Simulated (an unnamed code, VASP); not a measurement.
Two plane-wave programs on Hf2N

INCAR

```
PREC = Accurate
ENCUT = 600
EDIFF = 1E-6
ISMEAR = -1
SIGMA = 0.05
LREAL = F
LASPH = T
NELM = 80
ALGO = Normal
ISIF = 3
LWAVE = F
LCHARG = F
IBRION = 2
NSW = 60
EDIFFG = -0.02
```

File KPOINTS:

```
Automatic mesh
0
Gamma
  10 10 5
```

The input POSCAR:

```
Hf2N
1.0
    3.0801700000      0.0000000000      0.0000000000
   -1.5400800000      2.6675000000      0.0000000000
    0.0000000000      0.0000000000      5.8821000000
Hf N
2 1
Direct
    0.0000000000      0.0000000000      0.7474300000
    0.0000000000      0.0000000000      0.2525700000
    0.6666700000      0.3333300000      0.5000000000
```

input.yaml

```yaml
crystal:
  lattice:
    - [3.08017, 0.0, 0.0]
    - [-1.54008, 2.6675, 0.0]
    - [0.0, 0.0, 5.8821]
  atoms:
    - { symbol: Hf, position: [0.0, 0.0, 0.74743] }
    - { symbol: Hf, position: [0.0, 0.0, 0.25257] }
    - { symbol: "N", position: [0.66667, 0.33333, 0.5] }
hamiltonian:
  xc: lda
  pseudopotentials: { kind: paw }
kpoints:
  mp_grid: { grid: [10, 10, 5] }
scf:
  occupations: { method: fermi_dirac, width: 0.05 }
output:
  forces: true
  stress: true
  eigenvalues: true
relax:
  f_tol: 0.01
  max_steps: 40
  cell: { stress_tol: 0.05 }
```

Alike in both runs: task relaxation of cell and atoms; functional LDA; k mesh 10 × 10 × 5; occupations fermi-dirac, width 0.05 eV; no spin polarisation.

|  | VASP | unnamed code |
| --- | --- | --- |
| version | VASP 6.6.1 | unnamed code |
| potentials or method | VASP PAW LDA potentials, release 64 (Hf_pv, N) | unnamed-code PAW |
| plane-wave cutoff (eV) | 600 | 420 |
| valence electrons in the cell | 25 | 57 |

|  | VASP | unnamed code | unnamed code less VASP |
| --- | --- | --- | --- |
| gap on the k mesh at the Fermi level, each at its own relaxed structure (eV) | none | none | - |
| relaxed volume (Å³/atom) | 15.01 | 15.06 | +0.043 |
| relaxed cell length with the largest relative difference (Å) | 5.715 | 5.726 | +0.0117 |

LDA's correlation is that of Perdew and Zunger in VASP and of Perdew and Wang (1992) in the unnamed code. A gap of «none» marks a metal or a gap that the smearing closes. VASP's potentials hold 25 valence electrons a cell and the unnamed code's 57, so a difference there can come from the potentials and not from the codes.

Spin-orbit coupling is off throughout. Noted on the unnamed code's run: the plane-wave basis is chosen anew once the cell has moved, so the energies of steps on either side of that aren't comparable.

Cost of the runs:

- unnamed code: 28 s of wall time on 2 threads of an Arm Neoverse V2, started by `dft run input.yaml --threads 2 --pin off --max-ram 5632MiB --backend cpu --events-out ev --progress --plain --runs-dir out`.

Each time is that of a single run on a shared host, so it is rough. The unnamed code's time covers its whole relaxation, of 8 steps. The unnamed code was a development build.
